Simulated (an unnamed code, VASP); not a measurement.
**One calculation of CuO, two programs**

```
CELL_PARAMETERS angstrom
2.85584 0.00000 0.00000
0.00000 2.85584 0.00000
0.00000 0.00000 2.85584
ATOMIC_POSITIONS crystal
Cu 0.00000 0.00000 0.00000
O 0.50000 0.50000 0.50000
```

Alike in both runs: task relaxation of cell and atoms; functional PBE; k mesh 6 × 6 × 6; occupations gaussian, width 0.1 eV; collinear spin.

```csv
,VASP,unnamed code
version,VASP 6.6.1,unnamed code
potentials or method,"VASP PAW PBE potentials, release 64 (Cu, O), cutoff 600 eV","scalar-relativistic, plane waves, PAW"
valence electrons in the cell,17,25
```

```tsv
	VASP	unnamed code	unnamed code less VASP
gap on the k mesh at the Fermi level, each at its own relaxed structure (eV)	none	none	-
net moment per atom (μB)	0.49	0.49	0.000
size of the moment on the site where the two differ most (μB)	0.50	0.55	+0.043
relaxed volume (Å³/atom)	9.25	9.26	+0.016
relaxed cell length with the largest relative difference (Å)	2.644	2.646	+0.0015
```

Site moments also hang on the region over which each program counts them. A gap of «none» marks a metal or a gap that the smearing closes. VASP's potentials hold 17 valence electrons a cell and the unnamed code's 25, so a difference there can come from the potentials and not from the codes.

The k mesh is coarse, so the values compare programs but aren't converged. Noted on VASP's run: the volume moved by over 15 %.

Cost of the runs:

- unnamed code: 9.3 s of wall time on 1 thread of an Arm Neoverse V1, started by `dft run input.yaml --threads 1 --pin off --max-ram 2560MiB --backend cpu --events-out ev --progress --plain --runs-dir out`.

Each run was timed once on a host shared with other jobs, which can slow it. The unnamed code's time covers its whole relaxation, of 7 steps. The unnamed code was a development build. These times show the scale of the cost.
